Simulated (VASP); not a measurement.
Input of a VASP 6.6.1 run:

INCAR

```
SYSTEM = Cr
PREC = Accurate
ENCUT = 520
EDIFF = 1E-7
ISMEAR = -1
SIGMA = 0.1
LREAL = .False.
LASPH = .True.
NELM = 100
ALGO = Normal
ISIF = 2
LWAVE = .False.
LCHARG = .False.
GGA = PS
NBANDS = 32
```

Contents of KPOINTS:

```
Automatic mesh
0
Gamma
  16 16 4
  0 0 0
```

The input POSCAR:

```
Cr
1.0
    2.4730684377      0.0000000000      0.0000000000
   -1.2365342188      2.1417400923      0.0000000000
    0.0000000000      0.0000000000      8.6707878933
Cr
4
Direct
    1.0000000000      0.0000000000      0.0000000000
    1.0000000000      0.0000000000      0.5000000000
    0.3333333333      0.6666666667      0.2500000000
    0.6666666667      0.3333333333      0.7500000000
```

Potentials or basis: VASP PAW PBE potentials, release 64 (Cr_pv).

The run is started by

```bash
$ cat potpaw_PBE.64/Cr_pv/POTCAR > POTCAR
$ mpirun -np 1 vasp_std > vasp.out
```

Task: Estimate the pressure.

Result: -0.5 GPa.

Task: Predict the band gap on the k mesh.

Result: Zero (band 24 reaches 11.67 eV, above the bottom of band 25 at 10.41 eV).

Caveat: the PAW data sets were made with another functional, which shifts forces and pressure a little; the run has no spin polarisation. Spin polarisation is off, so any magnetic state and its effect on volume and gap are missing.

Cost: the PBEsol single point behind this (4 atoms in its input) took 2.4 min on one MPI rank of Intel Xeon 6975P-C. The host was shared with other jobs.
